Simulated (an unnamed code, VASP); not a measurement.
# One calculation of TePdSe, two programs

```
Pd Se Te
1.0
     3.84299    0.00000    0.00000
    -1.92149    3.32812    0.00000
     0.00000    0.00000   30.36841
Pd Se Te
1 1 1
Cartesian
  0.0000 0.0000 9.0446
  0.0000 2.2187 10.3336
  1.9215 1.1094 7.6218
```

Alike in both runs: task single point; functional PBEsol; k mesh 6 × 6 × 1; occupations fermi-dirac, width 0.2 eV; no spin polarisation.

|  | VASP | unnamed code |
| --- | --- | --- |
| version | VASP 6.6.1 | unnamed code |
| potentials or method | VASP PAW PBE potentials, release 64 (Pd, Se, Te) | plane waves |
| plane-wave cutoff (eV) | 400 | 420 |
| valence electrons in the cell | 22 | 50 |

VASP gave:

```
rms of the force components (eV/Å) : 0.139
```

Problem. What did the unnamed code give for the same quantities?

Solution. rms of the force components (eV/Å): 0.141.

VASP's potentials were made for PBE, not for PBEsol. Atom by atom the forces differ by 0.003 eV/Å (rms over components). The functional is the same, so the differences come from potentials, cutoffs and numerics. VASP's potentials hold 22 valence electrons a cell and the unnamed code's 50, so a difference there can come from the potentials and not from the codes.

Spin-orbit coupling is off throughout.

How long it took:

- unnamed code: 4.2 s of wall time on 4 threads of an Arm Neoverse N1, started by `dft run input.yaml --threads 4 --pin off --max-ram 4608MiB --backend cpu --events-out ev --progress --plain --runs-dir out`.

Each time is that of a single run on a shared host, so it is rough. A run may also have computed things that aren't shown. The unnamed code was a development build.
